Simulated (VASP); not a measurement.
# NiO2 (Cm) in VASP: single point with PBEsol

Aim: the single point of NiO2 with PBEsol.

Program: VASP 6.6.1. These are calculated values, not measurements. Logs are shortened: lines on timing, memory, paths and dates and some standing lists are left out, and cuts for length are marked.

**1. The cell of the first run**

Symmetry: Cm, No. 8, monoclinic system. Conventional cell: a = 9.646 Å, b = 5.569 Å, c = 6.860 Å, α = 90.00°, β = 134.67°, γ = 90.00°. Within 2.3 Å of Ni (site symmetry m) lie 6 O at 1.77 to 1.97 Å. Within 2.5 Å of Ni (site symmetry 1) lie 6 O at 1.86 Å. Within 2.5 Å of Ni (site symmetry m) lie 6 O at 1.86 Å. O (site symmetry 1) has 3 Ni at 1.77 to 1.86 Å within 2.3 Å. O (site symmetry m) has 3 Ni at 1.86 Å and 3 O at 2.46 Å within 2.5 Å. O (site symmetry m) has 3 Ni at 1.77 to 1.86 Å within 2.3 Å. O (site symmetry m) has 3 Ni at 1.86 to 1.97 Å and 3 O at 2.46 Å within 2.5 Å. Within 2.5 Å of O (site symmetry 1) lie 3 Ni at 1.86 to 1.97 Å and 3 O at 2.46 Å.

**2. Single point, PBEsol (atom 1 (Ni) moved +0.200 Å along Cartesian [0 0 1])**

Input file INCAR:

```
  ALGO = Normal
  EDIFF = 1E-6
  ENCUT = 600
  GGA = PS
  GGA_COMPAT = False
  ISIF = 2
  ISMEAR = 0
  LASPH = True
  LCHARG = False
  LREAL = False
  LWAVE = False
  NBANDS = 56
  NELM = 120
  PREC = Accurate
  SIGMA = 0.05
```

Input file KPOINTS:

```
k-points
0
Gamma
  6 6 6
```

Input file POSCAR:

```
NiO2
1.0
   -5.5690515100      0.0000000000      0.0000000000
   -2.7845257550      4.8229400826      0.0000000000
   -2.7845257550      0.0000000000     -4.8789139732
Ni O
4 8
Direct
    0.7704963647      0.0000000000      0.4590072707
    0.7500000000      0.5000000000      0.5000000000
    0.2500000000      0.0000000000      0.5000000000
    0.2500000000      0.5000000000      0.5000000000
    0.5122706756      0.1666666667      0.3087919821
    0.5122706756      0.6666666667      0.3087919821
    0.0122706756      0.1666666667      0.3087919821
    0.0122706756      0.6666666667      0.3087919821
    0.4877293244      0.3333333333      0.6912080179
    0.4877293244      0.8333333333      0.6912080179
    0.9877293244      0.3333333333      0.6912080179
    0.9877293244      0.8333333333      0.6912080179
```

Potentials or basis: VASP PAW PBE potentials, release 64 (Ni, O).

Started as:

```
$ cat potpaw_PBE.64/Ni/POTCAR potpaw_PBE.64/O/POTCAR > POTCAR
$ mpirun -np 1 vasp_std > vasp.out
```

OUTCAR:

```text
EDIFF = 1E-6
   ENCUT = 600
   GGA = PS
   ISIF = 2
   ISMEAR = 0
   LASPH = True
   LREAL = False
   NELM = 120
   PREC = Accurate

 ion  position               nearest neighbor table
   1  0.770  0.000  0.459-   8 1.77   7 1.77   5 1.77   9 1.97  12 1.97  10 1.97   3 2.79   4 2.79
                             2 2.79   2 2.79   4 2.79   3 2.79
   2  0.750  0.500  0.500-   7 1.86  10 1.86   6 1.86  11 1.86   8 1.86   9 1.86   3 2.78   3 2.78
                             4 2.78   4 2.78   1 2.79   1 2.79
   3  0.250  0.000  0.500-   6 1.86  11 1.86  10 1.86   7 1.86   5 1.86  12 1.86   4 2.78   2 2.78
                             4 2.78   2 2.78   1 2.79   1 2.79
   4  0.250  0.500  0.500-   5 1.86  12 1.86   9 1.86   8 1.86  11 1.86   6 1.86   3 2.78   3 2.78
                             2 2.78   2 2.78   1 2.79   1 2.79
   5  0.512  0.167  0.309-   1 1.77   4 1.86   3 1.86
   6  0.512  0.667  0.309-   3 1.86   2 1.86   4 1.86
   7  0.012  0.167  0.309-   1 1.77   2 1.86   3 1.86
   8  0.012  0.667  0.309-   1 1.77   4 1.86   2 1.86
   9  0.488  0.333  0.691-   4 1.86   2 1.86   1 1.97
  10  0.488  0.833  0.691-   2 1.86   3 1.86   1 1.97
  11  0.988  0.333  0.691-   3 1.86   2 1.86   4 1.86
  12  0.988  0.833  0.691-   4 1.86   3 1.86   1 1.97

  LATTYP: Found a face centered orthorhombic cell.
 ALAT       =     5.5690515100
 B/A-ratio  =     1.7320508076
 C/A-ratio  =     1.7521525755

  Lattice vectors:

 A1 = (   0.0000000000,   4.8229400826,  -4.8789139732)
 A2 = (  -2.7845257550,   0.0000000000,  -4.8789139732)
 A3 = (  -2.7845257550,   4.8229400826,   0.0000000000)

Analysis of symmetry for initial positions (statically):
=====================================================================
 Subroutine PRICEL returns:
 Original cell was already a primitive cell.

 Routine SETGRP: Setting up the symmetry group for a
 face centered orthorhombic supercell.

 Subroutine GETGRP returns: Found  2 space group operations
 (whereof  2 operations were pure point group operations)
 out of a pool of  8 trial point group operations.

The static configuration has the point symmetry C_1h.

Analysis of symmetry for dynamics (positions and initial velocities):
=====================================================================
 Subroutine PRICEL returns:
 Original cell was already a primitive cell.

 Routine SETGRP: Setting up the symmetry group for a
 face centered orthorhombic supercell.

 Subroutine GETGRP returns: Found  2 space group operations
 (whereof  2 operations were pure point group operations)
 out of a pool of  8 trial point group operations.

The dynamic configuration has the point symmetry C_1h.

 Subroutine INISYM returns: Found  2 space group operations
 (whereof  2 operations are pure point group operations),
 and found     1 'primitive' translations

----------------------------------------------------------------------------------------

                                     Primitive cell

  volume of cell :     131.0437

  direct lattice vectors                    reciprocal lattice vectors
    -5.569051510  0.000000000  0.000000000    -0.179563791 -0.103671203  0.102481823
    -2.784525755  4.822940083  0.000000000     0.000000000  0.207342406  0.000000000
    -2.784525755  0.000000000 -4.878913973     0.000000000  0.000000000 -0.204963647

  length of vectors
     5.569051510  5.569051510  5.617596037     0.231286397  0.207342406  0.204963647

  position of ions in fractional coordinates (direct lattice)
     0.770496365  0.000000000  0.459007271
     0.750000000  0.500000000  0.500000000
     0.250000000  0.000000000  0.500000000
     0.250000000  0.500000000  0.500000000
     0.512270676  0.166666667  0.308791982
     0.512270676  0.666666667  0.308791982
     0.012270676  0.166666667  0.308791982
     0.012270676  0.666666667  0.308791982
     0.487729324  0.333333333  0.691208018
     0.487729324  0.833333333  0.691208018
     0.987729324  0.333333333  0.691208018
     0.987729324  0.833333333  0.691208018

  ion indices of the primitive-cell ions
   primitive index   ion index
                 1           1
                 2           2
                 3           3
                 4           4
                 5           5
                 6           6
                 7           7
                 8           8
                 9           9
                10          10
                11          11
                12          12

----------------------------------------------------------------------------------------

 KPOINTS: k-points

Automatic generation of k-mesh.
 Grid dimensions read from file:
 generate k-points for:    6    6    6

 Generating k-lattice:

  Cartesian coordinates                     Fractional coordinates (reciprocal lattice)
    -0.029927298 -0.017278534  0.017080304     0.166666667  0.000000000  0.000000000
     0.000000000  0.034557068  0.000000000     0.000000000  0.166666667  0.000000000
     0.000000000  0.000000000 -0.034160608     0.000000000  0.000000000  0.166666667

  Length of vectors
     0.038547733  0.034557068  0.034160608

  Shift w.r.t. Gamma in fractional coordinates (k-lattice)
     0.000000000  0.000000000  0.000000000

 Subroutine IBZKPT returns following result:
 ===========================================

 Found     68 irreducible k-points:

 Following reciprocal coordinates:
            Coordinates               Weight
  0.000000  0.000000  0.000000      1.000000
  0.166667  0.000000 -0.000000      4.000000
 -0.166667 -0.166667  0.000000      4.000000
  0.333333  0.000000  0.000000      4.000000
 -0.333333 -0.333333  0.000000      4.000000
  0.500000  0.000000  0.000000      2.000000
[... 16 lines left out ...]
  0.500000  0.000000  0.166667      4.000000
  0.500000  0.500000 -0.166667      4.000000
 [... further k-points ...]
   k-points           NKPTS =     68   k-points in BZ     NKDIM =     68   number of bands    NBANDS=     56
   number of dos      NEDOS =    301   number of ions     NIONS =     12
   total plane-waves  NPLWV = 110592
   dimension x,y,z NGX =    48 NGY =   48 NGZ =   48
   dimension x,y,z NGXF=    96 NGYF=   96 NGZF=   96
   ions per type =               4   8
   NGX,Y,Z   is equivalent  to a cutoff of  14.33, 14.33, 14.21 a.u.
   NGXF,Y,Z  is equivalent  to a cutoff of  28.66, 28.66, 28.41 a.u.
 SYSTEM =  unknown system
   PREC   = accura    normal or accurate (medium, high low for compatibility)
   ISTART =      0    job   : 0-new  1-cont  2-samecut
   ICHARG =      2    charge: 1-file 2-atom 10-const
   ISPIN  =      1    spin polarized calculation?
   LNONCOLLINEAR =      F non collinear calculations
   LSORBIT =      F    spin-orbit coupling
   LASPH  =      T    aspherical Exc in radial PAW
   ENCUT  =  600.0 eV  44.10 Ry    6.64 a.u.  11.12 11.12 11.22*2*pi/ulx,y,z
   NELM   =    120;   NELMIN=  2; NELMDL= -5     # of ELM steps
   EDIFF  = 0.1E-05   stopping-criterion for ELM
   LREAL  =      F    real-space projection
   EDIFFG = 0.1E-04   stopping-criterion for IOM
   NSW    =      0    number of steps for IOM
   IBRION =     -1    ionic relax: 0-MD 1-quasi-New 2-CG
   NFREE  =      0    steps in history (QN), initial steepest desc. (CG)
   ISIF   =      2    stress and relaxation
   ISYM   =      2    0-nonsym 1-usesym 2-fastsym
   POTIM  = 0.5000    time-step for ionic-motion
   TEBEG  =    0.0;   TEEND  =   0.0 temperature during run
   PSTRESS=    0.0 pullay stress
   NELECT =      88.0000    total number of electrons
   NUPDOWN=      -1.0000    fix difference up-down
   EMIN   =  10.00;   EMAX   =-10.00  energy-range for DOS
   EFERMI =   0.00;   METHOD = LEGACY
   ISMEAR =     0;   SIGMA  =   0.05  broadening in eV -4-tet -1-fermi 0-gaus
   EFERMI_NEDOS =   21; number of points for ismear=-14 and -15
   IALGO  =     38    algorithm
   IMIX   =      4    mixing-type and parameters
     AMIX     =   0.40;   BMIX     =  1.00
     AMIX_MAG =   1.60;   BMIX_MAG =  1.00
  volume/ion in A,a.u.               =      10.92        73.69
  Fermi-wavevector in a.u.,A,eV,Ry     =   1.433608  2.709126 27.963113  2.055231
  Thomas-Fermi vector in A             =   2.553107
   LORBIT       =      0    0 simple, 1 ext, 2 COOP (PROOUT), +10 PAW based schemes
   GGA     = PS    functional components
   LHFCALC =     F    Hartree Fock is set to
   AEXX    =    0.0000 exact exchange contribution
   IVDW    =     0    specifies the selected vdW correction
   LEPSILON=     F    determine dielectric tensor
   LRPA    =     F    only Hartree local field effects (RPA)
 non-spin polarized calculation
 Gauss-broadening in eV      SIGMA  =   0.05
  energy-cutoff  :      600.00
  volume of cell :      131.04
 maximum number of plane-waves:      4391
 NGX is ok and might be reduce to    48
   NGX = 23   NGY = 23   NGZ = 23

 number of electron      87.9999999 magnetization

 Free energy of the ion-electron system (eV)
  ---------------------------------------------------
  ext. energy  EPLUGINS =         0.00000000
  ---------------------------------------------------
  free energy    TOTEN  =       -74.47869554 eV

  energy without entropy =      -74.47869554  energy(sigma->0) =      -74.47869554

 E-fermi :   2.4841     XC(G=0): -10.6097

 val. band max:        2.1966197028   @ k =  -0.3333  -0.1667   0.3333
 cond. band min:       3.0659892401   @ k =   0.5000   0.5000   0.0000
 fundamental gap:      0.8693695373
 Fermi energy:         2.4841265517

 k-point     1 :       0.0000    0.0000    0.0000
  band No.  band energies     occupation
      1     -17.5644      2.00000
      2     -15.7729      2.00000
      3     -15.7682      2.00000
      4     -15.6018      2.00000
      5     -15.4476      2.00000
      6     -15.2543      2.00000
[... 1405 lines left out ...]
     55      14.0637      0.00000
     56      14.4198      0.00000

 [... further k-points ...]

------------------------ aborting loop because EDIFF is reached ----------------------------------------

  FORCE on cell =-STRESS in cart. coord.  units (eV):
  Direction    XX          YY          ZZ          XY          YZ          ZX
  --------------------------------------------------------------------------------------
  -------------------------------------------------------------------------------------
  Total        2.0447317      2.0518793      0.0113681      0.0000000     -0.0011749      0.0000000
  in kB       24.9994616     25.0868501      0.1389898      0.0000000     -0.0143647      0.0000000
  external PRESSURE =      16.7417672 kB  Pullay stress =       0.0000000 kB

 VOLUME and BASIS-vectors are now :
 -----------------------------------------------------------------------------
  energy-cutoff  :      600.00
  volume of cell :      131.04
      direct lattice vectors                 reciprocal lattice vectors
    -5.569051510  0.000000000  0.000000000    -0.179563791 -0.103671203  0.102481823
    -2.784525755  4.822940083  0.000000000     0.000000000  0.207342406  0.000000000
    -2.784525755  0.000000000 -4.878913973     0.000000000  0.000000000 -0.204963647

 POSITION                                       TOTAL-FORCE (eV/Angst)
 -----------------------------------------------------------------------------------
     -5.56905      0.00000     -2.23946         0.000000      0.009678     -5.597538
     -6.96131      2.41147     -2.43946         0.097007      0.046974     -0.192044
     -2.78453      0.00000     -2.43946        -0.000000     -0.103036     -0.172985
     -4.17679      2.41147     -2.43946        -0.097007      0.046974     -0.192044
     -4.17679      0.80382     -1.50657         1.019678      0.592409      1.271156
     -5.56905      3.21529     -1.50657        -0.000000     -0.003123      0.011796
     -1.39226      0.80382     -1.50657        -1.019678      0.592409      1.271156
     -2.78453      3.21529     -1.50657        -0.000000     -1.181791      1.279185
     -5.56905      1.60765     -3.37234        -0.000000     -0.541132      0.807943
     -6.96131      4.01912     -3.37234        -0.464833      0.272366      0.800308
     -8.35358      1.60765     -3.37234        -0.000000     -0.004094     -0.087240
     -9.74584      4.01912     -3.37234         0.464833      0.272366      0.800308
 -----------------------------------------------------------------------------------
    total drift:                                0.000001      0.000059     -0.000471

  FREE ENERGIE OF THE ION-ELECTRON SYSTEM (eV)
  ---------------------------------------------------
  free  energy   TOTEN  =       -74.4786955358 eV

  energy  without entropy=      -74.4786955358  energy(sigma->0) =      -74.47869554
```

Run time: 33 min. Hardware: 1 thread of Intel Xeon 8259CL, shared host; peak memory 0.61 GiB.

What came out:

```yaml
Free_energy: -74.4787 eV
Pressure: 1.7 GPa
Largest_force: 5.598 eV/Å
Band_gap_on_the_k_mesh: 0.87 eV (least direct gap 0.97 eV)
```

Forces in eV/Å, atoms in the order of the input:
```
Ni   0.000  0.010 -5.598
Ni   0.097  0.047 -0.192
Ni   0.000 -0.103 -0.173
Ni  -0.097  0.047 -0.192
O    1.020  0.592  1.271
O    0.000 -0.003  0.012
O   -1.020  0.592  1.271
O    0.000 -1.182  1.279
O    0.000 -0.541  0.808
O   -0.465  0.272  0.800
O    0.000 -0.004 -0.087
O    0.465  0.272  0.800
```

Caveat: the cell differs from its parent crystal (atom 1 (Ni) moved +0.200 Å along Cartesian [0 0 1]); the PAW data sets were made with another functional, which shifts forces and pressure a little; the run has no spin polarisation.
